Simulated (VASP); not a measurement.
# CaSe2 (P6_3/mmc) in VASP: further runs

The runs below take CaSe2 through single point, with r2SCAN.

All numbers are computed with VASP 6.6.1; they aren't measurements. Logs are shortened: lines on timing, memory, paths and dates and some standing lists are left out, and cuts for length are marked.

**1. The cell of the first run**

It takes space group P6_3/mmc (No. 194, hexagonal). Conventional cell: a = 3.466 Å, b = 3.466 Å, c = 13.688 Å, α = 90.00°, β = 90.00°, γ = 120.00°. Within 3.5 Å of Ca (site symmetry -6m2) lie 6 Se at 2.67 Å and 6 Ca at 3.47 Å. Within 3.6 Å of Se (site symmetry 3m) lie 3 Ca at 2.67 Å and 7 Se at 3.47 to 3.53 Å.

**2. Single point, r2SCAN**

POSCAR reads:

```
CaSe2
1.0
    3.4664560000      0.0000000000      0.0000000000
   -1.7332280000      3.0020440000      0.0000000000
    0.0000000000      0.0000000000     13.6883820000
Ca Se
2 4
Direct
    0.3333300000      0.6666700000      0.2500000000
    0.6666600000      0.3333300000      0.7500000000
    0.3333300000      0.6666700000      0.6211000000
    0.6666600000      0.3333300000      0.1211000000
    0.3333300000      0.6666700000      0.8789000000
    0.6666700000      0.3333400000      0.3789000000
```

INCAR.step1 reads:

```
SYSTEM = CaSe2
PREC = Accurate
ENCUT = 520
ISMEAR = -1
SIGMA = 0.0248
LREAL = .FALSE.
LASPH = .TRUE.
NELM = 80
NBANDS = 31
ISYM = 0
GGA = PE
ALGO = Normal
EDIFF = 1E-4
LWAVE = .TRUE.
LCHARG = .FALSE.
```

INCAR.step2 reads:

```
SYSTEM = CaSe2
PREC = Accurate
ENCUT = 520
EDIFF = 1E-6
ISMEAR = -1
SIGMA = 0.0248
LREAL = .FALSE.
LASPH = .TRUE.
NELM = 80
ALGO = Normal
ISIF = 2
LWAVE = .FALSE.
LCHARG = .FALSE.
METAGGA = R2SCAN
LMIXTAU = .TRUE.
NBANDS = 31
ISYM = 0
ISTART = 1
```

KPOINTS reads:

```
Automatic mesh
0
Gamma
  6 6 2
  0.5 0.5 0.5
```

Potentials or basis: VASP PAW PBE potentials, release 64 (Ca_sv, Se).

Started as:

```bash
$ cat potpaw_PBE.64/Ca_sv/POTCAR potpaw_PBE.64/Se/POTCAR > POTCAR
$ cp INCAR.step1 INCAR
$ mpirun -np 1 vasp_std > vasp.out
$ cp INCAR.step2 INCAR
$ mpirun -np 1 vasp_std > vasp.out
```

OUTCAR:

```text
SYSTEM = CaSe2
   PREC = Accurate
   ENCUT = 520
   EDIFF = 1E-6
   ISMEAR = -1
   LREAL = .FALSE.
   LASPH = .TRUE.
   NELM = 80
   ISIF = 2
   METAGGA = R2SCAN
   ISYM = 0
   ISTART = 1

 ion  position               nearest neighbor table
   1  0.333  0.667  0.250-   6 2.67   4 2.67   6 2.67   4 2.67   4 2.67   6 2.67
   2  0.667  0.333  0.750-   3 2.67   5 2.67   3 2.67   5 2.67   3 2.67   5 2.67
   3  0.333  0.667  0.621-   2 2.67   2 2.67   2 2.67
   4  0.667  0.333  0.121-   1 2.67   1 2.67   1 2.67
   5  0.333  0.667  0.879-   2 2.67   2 2.67   2 2.67
   6  0.667  0.333  0.379-   1 2.67   1 2.67   1 2.67

IMPORTANT INFORMATION: All symmetrisations will be switched off!
NOSYMM: (Re-)initialisation of all symmetry stuff for point group C_1.

----------------------------------------------------------------------------------------

                                     Primitive cell

  volume of cell :     142.4475

  direct lattice vectors                    reciprocal lattice vectors
     3.466456000  0.000000000  0.000000000     0.288479069  0.166553188  0.000000000
    -1.733228000  3.002044000  0.000000000     0.000000000  0.333106377  0.000000000
     0.000000000  0.000000000 13.688382000     0.000000000  0.000000000  0.073054653

  length of vectors
     3.466456000  3.466460367 13.688382000     0.333106797  0.333106377  0.073054653

  position of ions in fractional coordinates (direct lattice)
     0.333330000  0.666670000  0.250000000
     0.666660000  0.333330000  0.750000000
     0.333330000  0.666670000  0.621100000
     0.666660000  0.333330000  0.121100000
     0.333330000  0.666670000  0.878900000
     0.666670000  0.333340000  0.378900000

  ion indices of the primitive-cell ions
   primitive index   ion index
                 1           1
                 2           2
                 3           3
                 4           4
                 5           5
                 6           6

----------------------------------------------------------------------------------------

 KPOINTS: Automatic mesh

Automatic generation of k-mesh.
 Grid dimensions read from file:
 generate k-points for:    6    6    2

 Generating k-lattice:

  Cartesian coordinates                     Fractional coordinates (reciprocal lattice)
     0.048079845  0.027758865  0.000000000     0.166666667 -0.000000000  0.000000000
     0.000000000  0.055517729  0.000000000     0.000000000  0.166666667  0.000000000
     0.000000000  0.000000000  0.036527327     0.000000000  0.000000000  0.500000000

  Length of vectors
     0.055517799  0.055517729  0.036527327

  Shift w.r.t. Gamma in fractional coordinates (k-lattice)
     0.500000000  0.500000000  0.500000000

 Subroutine IBZKPT returns following result:
 ===========================================

 Found    108 irreducible k-points:

 Following reciprocal coordinates:
            Coordinates               Weight
  0.083333  0.083333  0.250000      2.000000
 -0.083333  0.166667  0.250000      2.000000
 -0.166667  0.083333  0.250000      2.000000
 -0.083333 -0.083333  0.250000      2.000000
  0.083333 -0.166667  0.250000      2.000000
  0.166667 -0.083333  0.250000      2.000000
[... 16 lines left out ...]
  0.083333  0.500000  0.250000      2.000000
  0.500000 -0.416667  0.250000      2.000000
 [... further k-points ...]
   k-points           NKPTS =    108   k-points in BZ     NKDIM =    108   number of bands    NBANDS=     31
   number of dos      NEDOS =    301   number of ions     NIONS =      6
   total plane-waves  NPLWV =  84672
   dimension x,y,z NGX =    28 NGY =   28 NGZ =  108
   dimension x,y,z NGXF=    56 NGYF=   56 NGZF=  216
   ions per type =               2   4
   NGX,Y,Z   is equivalent  to a cutoff of  13.43, 13.43, 13.12 a.u.
   NGXF,Y,Z  is equivalent  to a cutoff of  26.86, 26.86, 26.23 a.u.
 SYSTEM =  CaSe2
   PREC   = accura    normal or accurate (medium, high low for compatibility)
   ISTART =      1    job   : 0-new  1-cont  2-samecut
   ICHARG =      0    charge: 1-file 2-atom 10-const
   ISPIN  =      1    spin polarized calculation?
   LNONCOLLINEAR =      F non collinear calculations
   LSORBIT =      F    spin-orbit coupling
   LASPH  =      T    aspherical Exc in radial PAW
   ENCUT  =  520.0 eV  38.22 Ry    6.18 a.u.   6.45  6.45 25.45*2*pi/ulx,y,z
   NELM   =     80;   NELMIN=  2; NELMDL=  0     # of ELM steps
   EDIFF  = 0.1E-05   stopping-criterion for ELM
   LREAL  =      F    real-space projection
   EDIFFG = 0.1E-04   stopping-criterion for IOM
   NSW    =      0    number of steps for IOM
   IBRION =     -1    ionic relax: 0-MD 1-quasi-New 2-CG
   NFREE  =      0    steps in history (QN), initial steepest desc. (CG)
   ISIF   =      2    stress and relaxation
   ISYM   =      0    0-nonsym 1-usesym 2-fastsym
   POTIM  = 0.5000    time-step for ionic-motion
   TEBEG  =    0.0;   TEEND  =   0.0 temperature during run
   PSTRESS=    0.0 pullay stress
   NELECT =      44.0000    total number of electrons
   NUPDOWN=      -1.0000    fix difference up-down
   EMIN   =  10.00;   EMAX   =-10.00  energy-range for DOS
   EFERMI =   0.00;   METHOD = LEGACY
   ISMEAR =    -1;   SIGMA  =   0.02  broadening in eV -4-tet -1-fermi 0-gaus
   EFERMI_NEDOS =   21; number of points for ismear=-14 and -15
   IALGO  =     38    algorithm
   IMIX   =      4    mixing-type and parameters
     AMIX     =   0.40;   BMIX     =  1.00
     AMIX_MAG =   1.60;   BMIX_MAG =  1.00
  volume/ion in A,a.u.               =      23.74       160.21
  Fermi-wavevector in a.u.,A,eV,Ry     =   1.106643  2.091252 16.662485  1.224658
  Thomas-Fermi vector in A             =   2.243146
   LORBIT       =      0    0 simple, 1 ext, 2 COOP (PROOUT), +10 PAW based schemes
   METAGGA = R2SCAN    functional components
   LHFCALC =     F    Hartree Fock is set to
   AEXX    =    0.0000 exact exchange contribution
   IVDW    =     0    specifies the selected vdW correction
   LEPSILON=     F    determine dielectric tensor
   LRPA    =     F    only Hartree local field effects (RPA)
 non-spin polarized calculation
  energy-cutoff  :      520.00
  volume of cell :      142.45
 maximum number of plane-waves:      3865
 NGX is ok and might be reduce to    28

 number of electron      44.0000001 magnetization

 Free energy of the ion-electron system (eV)
  ---------------------------------------------------
  ext. energy  EPLUGINS =         0.00000000
  ---------------------------------------------------
  free energy    TOTEN  =       -73.00570408 eV

  energy without entropy =      -72.99047448  energy(sigma->0) =      -72.99808928

 E-fermi :   2.3594     XC(G=0):  -9.9281

 val. band max:        2.3168603056   @ k =   0.0833  -0.0833   0.2500
 cond. band min:       2.3609150471   @ k =  -0.4167   0.0833   0.2500
 fundamental gap:      0.0440547415
 Fermi energy:         2.3593884001

 k-point     1 :       0.0833    0.0833    0.2500
  band No.  band energies     occupation
      1     -38.0756      2.00000
      2     -38.0756      2.00000
      3     -18.5150      2.00000
      4     -18.5139      2.00000
      5     -18.3158      2.00000
      6     -18.3157      2.00000
[... 23 lines left out ...]
     30       8.7842      0.00000
     31       8.9545      0.00000

 k-point     2 :      -0.0833    0.1667    0.2500
  band No.  band energies     occupation
      1     -38.0756      2.00000
      2     -38.0756      2.00000
      3     -18.5150      2.00000
      4     -18.5139      2.00000
      5     -18.3158      2.00000
      6     -18.3157      2.00000
[... 23 lines left out ...]
     30       8.7842      0.00000
     31       8.9545      0.00000

 k-point     3 :      -0.1667    0.0833    0.2500
  band No.  band energies     occupation
      1     -38.0756      2.00000
      2     -38.0756      2.00000
      3     -18.5150      2.00000
      4     -18.5139      2.00000
      5     -18.3158      2.00000
      6     -18.3157      2.00000
[... 23 lines left out ...]
     30       8.7842      0.00000
     31       8.9545      0.00000

 k-point     4 :      -0.0833   -0.0833    0.2500
  band No.  band energies     occupation
      1     -38.0756      2.00000
      2     -38.0756      2.00000
      3     -18.5150      2.00000
      4     -18.5139      2.00000
      5     -18.3158      2.00000
      6     -18.3157      2.00000
[... 23 lines left out ...]
     30       8.7842      0.00000
     31       8.9545      0.00000

 k-point     5 :       0.0833   -0.1667    0.2500
  band No.  band energies     occupation
      1     -38.0756      2.00000
      2     -38.0756      2.00000
      3     -18.5150      2.00000
      4     -18.5139      2.00000
      5     -18.3158      2.00000
      6     -18.3157      2.00000
[... 23 lines left out ...]
     30       8.7842      0.00000
     31       8.9545      0.00000
[... 542 lines left out ...]
     30       9.5844      0.00000
     31       9.9020      0.00000

 k-point    22 :      -0.4167   -0.0833    0.2500
  band No.  band energies     occupation
      1     -38.0291      2.00000
      2     -38.0290      2.00000
      3     -18.7373      2.00000
      4     -18.7372      2.00000
      5     -18.3364      2.00000
      6     -18.3362      2.00000
[... 23 lines left out ...]
     30       9.5844      0.00000
     31       9.9020      0.00000

 k-point    23 :       0.0833    0.5000    0.2500
  band No.  band energies     occupation
      1     -38.0291      2.00000
      2     -38.0290      2.00000
      3     -18.7373      2.00000
      4     -18.7372      2.00000
      5     -18.3364      2.00000
      6     -18.3362      2.00000
[... 23 lines left out ...]
     30       9.5844      0.00000
     31       9.9020      0.00000

 k-point    24 :       0.5000   -0.4167    0.2500
  band No.  band energies     occupation
      1     -38.0291      2.00000
      2     -38.0290      2.00000
      3     -18.7373      2.00000
      4     -18.7372      2.00000
      5     -18.3364      2.00000
      6     -18.3362      2.00000
[... 23 lines left out ...]
     30       9.5844      0.00000
     31       9.9020      0.00000

 [... further k-points ...]

------------------------ aborting loop because EDIFF is reached ----------------------------------------

  FORCE on cell =-STRESS in cart. coord.  units (eV):
  Direction    XX          YY          ZZ          XY          YZ          ZX
  --------------------------------------------------------------------------------------
  -------------------------------------------------------------------------------------
  Total       10.2190833     10.2196763     20.6170530      0.0000730     -0.0001599     -0.0000914
  in kB      114.9390648    114.9457351    231.8901539      0.0008216     -0.0017981     -0.0010281
  external PRESSURE =     153.9249846 kB  Pullay stress =       0.0000000 kB

 VOLUME and BASIS-vectors are now :
 -----------------------------------------------------------------------------
  energy-cutoff  :      520.00
  volume of cell :      142.45
      direct lattice vectors                 reciprocal lattice vectors
     3.466456000  0.000000000  0.000000000     0.288479069  0.166553188  0.000000000
    -1.733228000  3.002044000  0.000000000     0.000000000  0.333106377  0.000000000
     0.000000000  0.000000000 13.688382000     0.000000000  0.000000000  0.073054653

 POSITION                                       TOTAL-FORCE (eV/Angst)
 -----------------------------------------------------------------------------------
     -0.00002      2.00137      3.42210         0.000064     -0.000018     -0.000008
      1.73321      1.00067     10.26629        -0.000001      0.000127      0.000035
     -0.00002      2.00137      8.50185         0.000006     -0.000067     -2.837277
      1.73321      1.00067      1.65766        -0.000012      0.000056     -2.837181
     -0.00002      2.00137     12.03072         0.000006     -0.000067      2.837132
      1.73323      1.00070      5.18653        -0.000063     -0.000031      2.837299
 -----------------------------------------------------------------------------------
    total drift:                                0.000003      0.000001      0.000012

  FREE ENERGIE OF THE ION-ELECTRON SYSTEM (eV)
  ---------------------------------------------------
  free  energy   TOTEN  =       -73.0057040762 eV

  energy  without entropy=      -72.9904744799  energy(sigma->0) =      -72.99808928
```

Run time: 18 min. Hardware: 1 thread of Intel Xeon 6975P-C (Granite Rapids), shared host; peak memory 0.57 GiB.

Results:

```
Free energy            : -73.0057 eV
Pressure               : 15.4 GPa
Largest force          : 2.837 eV/Å
Band gap on the k mesh : zero (bands 22 and 23 overlap by 1.05 eV)
```

Forces on the atoms (eV/Å):
```
Ca   0.000  0.000  0.000
Ca   0.000  0.000  0.000
Se   0.000  0.000 -2.837
Se   0.000  0.000 -2.837
Se   0.000  0.000  2.837
Se   0.000  0.000  2.837
```

Stress tensor (GPa, compression positive):
```
11.49  0.00  0.00
 0.00 11.49  0.00
 0.00  0.00 23.19
```

Levels at points of the mesh, in eV from the Fermi level:
| k point | band 19 | band 20 | band 21 | band 22 | band 23 | band 24 | band 25 | band 26 | band 27 | band 28 |
| --- | --- | --- | --- | --- | --- | --- | --- | --- | --- | --- |
| (0.08, 0.08, 0.25) | 0.16 | 0.20 | 0.46 | 0.51 | 0.63 | 0.68 | 4.18 | 4.40 | 5.69 | 6.11 |

Caveat: the stress differs along the axes, from 11 to 23 GPa; the PAW data sets were made with another functional, which shifts forces and pressure a little.

[end of part 1 of 2]

The gap in the log of VASP goes by the Fermi energy; the results here count the filled bands.